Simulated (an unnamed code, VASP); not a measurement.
One calculation of Nb2Sn2S, two programs

```
Nb Sn S
1.0
     3.50918    0.00000    0.00000
    -1.75459    3.03904    0.00000
     0.00000    0.00000    9.86996
Nb Sn S
2 2 1
Direct
  0.33333 0.66667 0.12841
  0.66667 0.33333 0.87159
  0.33333 0.66667 0.63852
  0.66667 0.33333 0.36148
  0.00000 0.00000 0.00000
```

Change from the starting cell: species swapped into the Tm2SO2 type (P-3m1, No. 164).

Alike in both runs: task relaxation of cell and atoms; functional PBE; k mesh 12 × 12 × 4; occupations gaussian, width 0.1 eV; no spin polarisation.

|  | VASP | unnamed code |
| --- | --- | --- |
| version | VASP 6.6.1 | unnamed code |
| potentials or method | VASP PAW PBE potentials, release 64 (Nb_sv, Sn_d, S), cutoff 600 eV | scalar-relativistic, plane waves, PAW |
| valence electrons in the cell | 60 | 60 |

|  | VASP | unnamed code | unnamed code less VASP |
| --- | --- | --- | --- |
| gap on the k mesh at the Fermi level, each at its own relaxed structure (eV) | none | none | - |
| relaxed volume (Å³/atom) | 21.04 | 21.08 | +0.035 |
| relaxed cell length with the largest relative difference (Å) | 3.505 | 3.508 | +0.0026 |

A gap of «none» marks a metal or a gap that the smearing closes.

How long it took:

- unnamed code: 49 s of wall time on 1 thread of an Arm Neoverse V2, started by `dft run input.yaml --threads 1 --pin off --max-ram 2560MiB --backend cpu --events-out ev --progress --plain --runs-dir out`.

Each run was timed once on a shared host, so it is rough. The unnamed code's time covers its whole relaxation, of 4 steps. The unnamed code was a development build. These times show the scale of the cost.
